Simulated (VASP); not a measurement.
# HC20 in VASP: notebook, part 2 of 2

VASP 6.6.1.

### 3 Single point, LDA

INCAR reads:

```
  ALGO = Normal
  DIPOL = 0.5 0.5 0.293
  EDIFF = 1E-6
  ENCUT = 520
  GGA = CA
  IDIPOL = 3
  ISIF = 2
  ISMEAR = 0
  LASPH = T
  LCHARG = F
  LDIPOL = T
  LREAL = Auto
  LWAVE = F
  NBANDS = 108
  NELM = 100
  PREC = Accurate
  SIGMA = 0.05
```

KPOINTS reads:

```
k-points
0
Gamma
  4 4 1
```

POSCAR reads:

```
HC20
1.0
    7.2015518731      0.0000000000      0.0000000000
   -3.3194130427      7.7907812636      0.0000000000
    0.0000000000      0.0000000000     22.7916832250
C H
40 2
Direct
    0.2501129010      0.1667043003      0.1755026147
    0.2501129010      0.6667043003      0.1755026147
    0.7501129009      0.1667043003      0.1755026147
    0.7501129009      0.6667043003      0.1755026147
    0.2498870990      0.3332956997      0.1755026147
    0.2498870990      0.8332956997      0.1755026147
    0.7498870990      0.3332956997      0.1755026147
    0.7498870990      0.8332956997      0.1755026147
    0.2501129010      0.4167043003      0.2291325538
    0.2501129010      0.9167043003      0.2291325538
    0.7501129009      0.4167043003      0.2291325538
    0.7501129009      0.9167043003      0.2291325538
    0.2498870990      0.0832956997      0.2291325538
    0.2498870991      0.5832956997      0.2291325538
    0.7498870990      0.0832956997      0.2291325538
    0.7498870990      0.5832956997      0.2291325538
    0.2500458055      0.1676520614      0.2827258575
    0.2500458055      0.6676520614      0.2827258575
    0.7500458055      0.1676520614      0.2827258575
    0.7500458055      0.6676520614      0.2827258575
    0.2499541945      0.3323479386      0.2827258575
    0.2499541945      0.8323479386      0.2827258575
    0.7499541945      0.3323479386      0.2827258575
    0.7499541945      0.8323479386      0.2827258575
    0.2500622594      0.4183368654      0.3365410697
    0.2500622594      0.9183368654      0.3365410697
    0.7500622594      0.4183368654      0.3365410697
    0.7500622594      0.9183368654      0.3365410697
    0.2499377406      0.0816631346      0.3365410697
    0.2499377406      0.5816631346      0.3365410697
    0.7499377406      0.0816631346      0.3365410697
    0.7499377406      0.5816631346      0.3365410697
    0.2501903787      0.1771682769      0.3857408485
    0.2501903787      0.6771682769      0.3857408485
    0.7501903787      0.1771682769      0.3857408485
    0.7501903787      0.6771682769      0.3857408485
    0.2498096213      0.3228317231      0.3857408485
    0.2498096213      0.8228317231      0.3857408485
    0.7498096213      0.3228317231      0.3857408485
    0.7498096213      0.8228317231      0.3857408485
    0.9998096213      0.2844540147      0.5173678095
    0.9998096213      0.3612094315      0.5173678095
```

Potentials or basis: VASP PAW LDA potentials, release 64 (C, H).

Run with:

```
> cat potpaw_LDA.64/C/POTCAR potpaw_LDA.64/H/POTCAR > POTCAR
> mpirun -np 1 vasp_std > vasp.out
```

Wall time 50 min (1 thread of AMD EPYC 9R45 (Zen 5), shared host); peak memory 1.3 GiB.

The run converged. Its results:

```
Free energy   : -369.3871 eV
Largest force : 6.948 eV/Å
```

Forces in eV/Å, atoms in the order of the input:
```
C   -2.683  6.312  1.103
C   -2.684  6.311  1.104
C   -2.684  6.312  1.103
C   -2.684  6.312  1.104
C    2.683 -6.312  1.104
C    2.684 -6.311  1.103
C    2.684 -6.313  1.103
C    2.684 -6.312  1.104
C   -0.173  0.414 -1.182
C   -0.174  0.414 -1.183
C   -0.173  0.414 -1.182
C   -0.174  0.414 -1.183
C    0.173 -0.414 -1.182
C    0.174 -0.414 -1.183
C    0.174 -0.414 -1.182
C    0.174 -0.414 -1.183
C    0.001 -0.012  0.010
C    0.001 -0.011  0.011
C    0.001 -0.011  0.009
C    0.001 -0.010  0.011
C   -0.001  0.010  0.011
C   -0.001  0.010  0.011
C    0.000  0.011  0.009
C   -0.001  0.010  0.011
C   -0.012  0.050  0.014
C   -0.010  0.050  0.009
C   -0.008  0.044  0.012
C   -0.010  0.048  0.008
C    0.009 -0.044  0.008
C    0.010 -0.050  0.009
C    0.008 -0.045  0.012
C    0.009 -0.049  0.008
C    0.031 -0.056  0.067
C    0.032 -0.057  0.064
C    0.032 -0.054  0.060
C    0.034 -0.055  0.059
C   -0.035  0.050  0.063
C   -0.033  0.053  0.059
C   -0.033  0.054  0.061
C   -0.033  0.056  0.060
H    2.187 -5.115 -0.014
H   -2.179  5.121 -0.009
```

Levels at points of the mesh, in eV from the Fermi level:
| k point | band 78 | band 79 | band 80 | band 81 | band 82 | band 83 | band 84 | band 85 |
| --- | --- | --- | --- | --- | --- | --- | --- | --- |
| (0.00, 0.00, 0.00) | -0.92 | -0.82 | -0.19 | -0.04 | 0.01 | 0.51 | 0.63 | 0.73 |
| (0.50, 0.00, 0.00) | -0.97 | -0.97 | -0.12 | -0.12 | 0.18 | 0.18 | 0.84 | 0.85 |
| (0.00, 0.50, 0.00) | -1.09 | -1.09 | -1.09 | -1.09 | 0.63 | 0.63 | 0.66 | 0.66 |
| (0.50, 0.50, 0.00) | -1.17 | -1.17 | -0.79 | -0.79 | 0.51 | 0.51 | 0.77 | 0.77 |

### 4 Single point, LDA

INCAR reads:

```
SYSTEM = HC20
ALGO = Normal
DIPOL = 0.5 0.5 0.293
EDIFF = 1E-7
ENCUT = 520
IDIPOL = 3
ISIF = 2
ISMEAR = 0
LASPH = .True.
LCHARG = .True.
LDIPOL = .True.
LELF = .True.
LREAL = Auto
LVACPOTAV = .True.
LVHAR = .True.
LWAVE = .False.
NBANDS = 108
NELM = 60
PREC = Accurate
SIGMA = 0.05
```

KPOINTS reads:

```
k-points
0
Gamma
  4 4 1
  0 0 0
```

POSCAR, as its differences from that of step 3:

```diff
@@ -48,3 +48,3 @@
     0.7498096213      0.8228317231      0.3857408485
-    0.9998096213      0.2844540147      0.5173678095
-    0.9998096213      0.3612094315      0.5173678095
+    0.9998096213      0.2685715476      0.5173678095
+    0.9998096213      0.3770918985      0.5173678095
```

Run with:

```
> cat potpaw_LDA.64/C/POTCAR potpaw_LDA.64/H/POTCAR > POTCAR
> mpirun -np 1 vasp_std > vasp.out
```

Run time: 63 min. Hardware: 1 thread of Intel Xeon 6975P-C (Granite Rapids), shared host; peak memory 1.3 GiB.

It converged, with:

* Free energy: -369.3942 eV
* Largest force: 6.947 eV/Å

Forces in eV/Å, atoms in the order of the input:
```
C   -2.683  6.312  1.103
C   -2.684  6.310  1.104
C   -2.684  6.312  1.103
C   -2.684  6.311  1.104
C    2.682 -6.312  1.104
C    2.684 -6.310  1.104
C    2.683 -6.312  1.103
C    2.684 -6.311  1.104
C   -0.173  0.414 -1.182
C   -0.174  0.414 -1.183
C   -0.173  0.413 -1.182
C   -0.174  0.414 -1.184
C    0.173 -0.413 -1.182
C    0.174 -0.414 -1.183
C    0.173 -0.413 -1.182
C    0.174 -0.414 -1.183
C    0.002 -0.014  0.009
C    0.001 -0.010  0.011
C    0.002 -0.010  0.008
C    0.000 -0.010  0.011
C   -0.001  0.010  0.011
C   -0.001  0.010  0.012
C    0.000  0.012  0.007
C   -0.001  0.010  0.011
C   -0.014  0.051  0.018
C   -0.010  0.050  0.008
C   -0.007  0.041  0.013
C   -0.010  0.048  0.006
C    0.008 -0.040  0.007
C    0.011 -0.051  0.008
C    0.007 -0.042  0.013
C    0.009 -0.049  0.007
C    0.032 -0.061  0.071
C    0.032 -0.060  0.066
C    0.031 -0.056  0.057
C    0.035 -0.058  0.059
C   -0.034  0.049  0.060
C   -0.035  0.055  0.060
C   -0.036  0.056  0.058
C   -0.034  0.060  0.062
H   -1.220  2.893 -0.016
H    1.233 -2.882 -0.008
```

Levels at points of the mesh, in eV from the Fermi level:
```tsv
k point	band 79	band 80	band 81	band 82	band 83	band 84
(0.00, 0.00, 0.00)	-0.82	-0.19	-0.04	0.01	0.51	0.63
(0.50, 0.00, 0.00)	-0.97	-0.12	-0.12	0.18	0.18	0.84
(0.00, 0.50, 0.00)	-1.09	-1.09	-1.09	0.63	0.63	0.66
(0.50, 0.50, 0.00)	-1.17	-0.79	-0.78	0.51	0.51	0.77
```

### 5 Single point, LDA

INCAR reads:

```
  PREC = Accurate
  ENCUT = 520
  EDIFF = 1E-6
  ISMEAR = 0
  SIGMA = 0.05
  LREAL = Auto
  LASPH = T
  NELM = 60
  ALGO = Normal
  ISIF = 2
  LWAVE = F
  LCHARG = F
  LDIPOL = T
  IDIPOL = 3
  DIPOL = 0.5 0.5 0.294
  GGA = CA
  NBANDS = 108
```

KPOINTS reads:

```
regular mesh
0
Gamma
  4 4 1
```

POSCAR, as its differences from that of step 4:

```diff
@@ -48,3 +48,3 @@
     0.7498096213      0.8228317231      0.3857408485
-    0.9998096213      0.2685715476      0.5173678095
-    0.9998096213      0.3770918985      0.5173678095
+    0.9998096213      0.2785497518      0.5436932017
+    0.9998096213      0.3671136943      0.5436932017
```

Run with:

```
> cat potpaw_LDA.64/C/POTCAR potpaw_LDA.64/H/POTCAR > POTCAR
> mpirun -np 1 vasp_std > vasp.out
```

It took 48 min on 1 thread of Intel Xeon 6975P-C (Granite Rapids), shared host; peak memory 1.3 GiB.

Results (log left out):

```yaml
Free_energy: -369.6489 eV
Largest_force: 6.948 eV/Å
```

Forces on the atoms (eV/Å):
```
C   -2.684  6.313  1.103
C   -2.684  6.312  1.103
C   -2.684  6.313  1.103
C   -2.684  6.312  1.104
C    2.684 -6.313  1.103
C    2.684 -6.312  1.103
C    2.684 -6.313  1.103
C    2.684 -6.312  1.104
C   -0.174  0.415 -1.182
C   -0.174  0.415 -1.182
C   -0.174  0.414 -1.182
C   -0.174  0.414 -1.183
C    0.174 -0.414 -1.182
C    0.174 -0.415 -1.182
C    0.174 -0.414 -1.182
C    0.174 -0.415 -1.183
C    0.001 -0.011  0.010
C    0.001 -0.011  0.011
C    0.001 -0.011  0.009
C    0.001 -0.010  0.011
C   -0.001  0.010  0.010
C   -0.001  0.011  0.010
C   -0.001  0.011  0.009
C   -0.001  0.010  0.011
C   -0.011  0.049  0.013
C   -0.010  0.049  0.009
C   -0.009  0.047  0.011
C   -0.010  0.049  0.009
C    0.009 -0.046  0.009
C    0.010 -0.050  0.010
C    0.009 -0.047  0.012
C    0.010 -0.049  0.009
C    0.031 -0.054  0.064
C    0.031 -0.053  0.060
C    0.034 -0.052  0.064
C    0.032 -0.052  0.059
C   -0.034  0.051  0.062
C   -0.032  0.052  0.060
C   -0.031  0.054  0.063
C   -0.032  0.052  0.060
H    0.218 -0.507 -0.013
H   -0.217  0.508 -0.011
```

Levels at points of the mesh, in eV from the Fermi level:
```csv
k point,band 78,band 79,band 80,band 81,band 82,band 83,band 84,band 85
"(0.00, 0.00, 0.00)",-0.92,-0.82,-0.19,-0.04,0.01,0.51,0.63,0.73
"(0.50, 0.00, 0.00)",-0.97,-0.97,-0.12,-0.12,0.18,0.18,0.85,0.85
"(0.00, 0.50, 0.00)",-1.09,-1.09,-1.09,-1.09,0.63,0.63,0.66,0.66
"(0.50, 0.50, 0.00)",-1.17,-1.17,-0.79,-0.79,0.51,0.51,0.77,0.77
```

### 6 The runs side by side

| cell | largest force (eV/Å) |
| --- | --- |
| as given, atomic positions A | 7.03 |
| as given, atomic positions B | 6.95 |
| as given, atomic positions C | 6.95 |
| as given, atomic positions D | 6.95 |

Alike in all rows: task single point; level LDA; potentials or basis VASP PAW LDA potentials, release 64 (C, H); no spin polarisation; k mesh 4 × 4 × 1; cutoff (eV) 520; smearing gaussian 0.05 eV.

Absolute energies hang on the potentials; compare differences alone.
